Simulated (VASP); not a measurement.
Nd2Y2Cl:

```
Nd Y Cl
1.0
     3.83971    0.00000    0.00000
    -1.91985    3.32529    0.00000
     0.00000    0.00000    9.65136
Nd Y Cl
2 2 1
Direct
  0.33333 0.66667 0.35475
  0.66667 0.33333 0.64525
  0.33333 0.66667 0.83430
  0.66667 0.33333 0.16570
  0.00000 0.00000 0.50000
```

The cell was generated, and may not be a known phase.

| Property | Result |
| --- | --- |
| Program | VASP 6.6.1 |
| Task | relaxation of cell and atoms |
| Functional | PBE |
| Potentials or basis | VASP PAW PBE potentials, release 64 (Nd_3, Y_sv, Cl), 4f in core |
| Cutoff | 500 eV |
| k mesh | 5 × 5 × 2 |
| Occupations | gaussian, width 0.2 eV |
| Spin | no spin polarisation |

At the start: pressure 16.8 GPa; volume 24.65 Å³/atom.

Q: Where does the relaxation end?

A: Over 18 steps the energy falls by 985.7 meV/atom and the volume is 31.19 Å³/atom (+26.5 %); space group P-3m1 (No. 164, to 0.1 Å) before and after.

Step by step:
| step | energy change (eV) | largest force (eV/Å) | pressure (GPa) | volume (Å³) |
| --- | --- | --- | --- | --- |
| 1 | 0.0000 | 3.6877 | 16.83 | 123.23 |
| 2 | -3.2431 | 1.7674 | -1.48 | 175.32 |
| 3 | -3.2540 | 1.6356 | -2.10 | 178.72 |
| 4 | -4.0014 | 0.8867 | -2.47 | 175.96 |
| 5 | -4.3136 | 0.4952 | -2.44 | 172.82 |
| 6 | -4.3504 | 0.6431 | -2.30 | 171.43 |
| 7 | -4.4716 | 0.8310 | 1.39 | 156.28 |
| 8 | -4.4751 | 0.8018 | 0.81 | 158.26 |
| 9 | -4.5780 | 0.6662 | 0.76 | 156.99 |
| 10 | -4.7891 | 0.3821 | 1.05 | 153.23 |
| 11 | -4.5996 | 0.7493 | 3.41 | 145.88 |
| 12 | -4.8374 | 0.1889 | 1.43 | 151.31 |
| 13 | -4.8747 | 0.1226 | -1.87 | 164.31 |
| 14 | -4.9019 | 0.1367 | -0.71 | 159.06 |
| 15 | -4.9269 | 0.0419 | -0.18 | 156.78 |
| 16 | -4.9273 | 0.0557 | -0.24 | 157.05 |
| 17 | -4.9274 | 0.0175 | 0.34 | 154.86 |
| 18 | -4.9287 | 0.0357 | 0.05 | 155.94 |

Final structure:
```yaml
crystal:
  lattice:
    - [3.73856, 0.00000, 0.00000]
    - [-1.86928, 3.23769, 0.00000]
    - [0.00000, 0.00000, 12.88312]
  atoms:
    - { symbol: Nd, position: [0.33333, 0.66667, 0.32861] }
    - { symbol: Nd, position: [0.66667, 0.33333, 0.67139] }
    - { symbol: Y, position: [0.33333, 0.66667, 0.89085] }
    - { symbol: Y, position: [0.66667, 0.33333, 0.10915] }
    - { symbol: Cl, position: [0.00000, 0.00000, 0.50000] }
```

Caveat: the k points lie up to 0.39 Å⁻¹ apart in the final cell, too coarse for converged energies and pressures of a metal; the volume moved by over 15 % at a fixed basis, so the end points are rough; the run has no spin polarisation; the relaxation stopped at a loose force limit of 0.08 eV/Å, so its end isn't a converged minimum.

Timing: the PBE cell relaxation behind this (5 atoms in its input) needed 16 min on one MPI rank of Intel Xeon 6975P-C (Granite Rapids). Launch command: `mpirun -np 1 vasp_std > vasp.out`. The host was shared with other jobs.
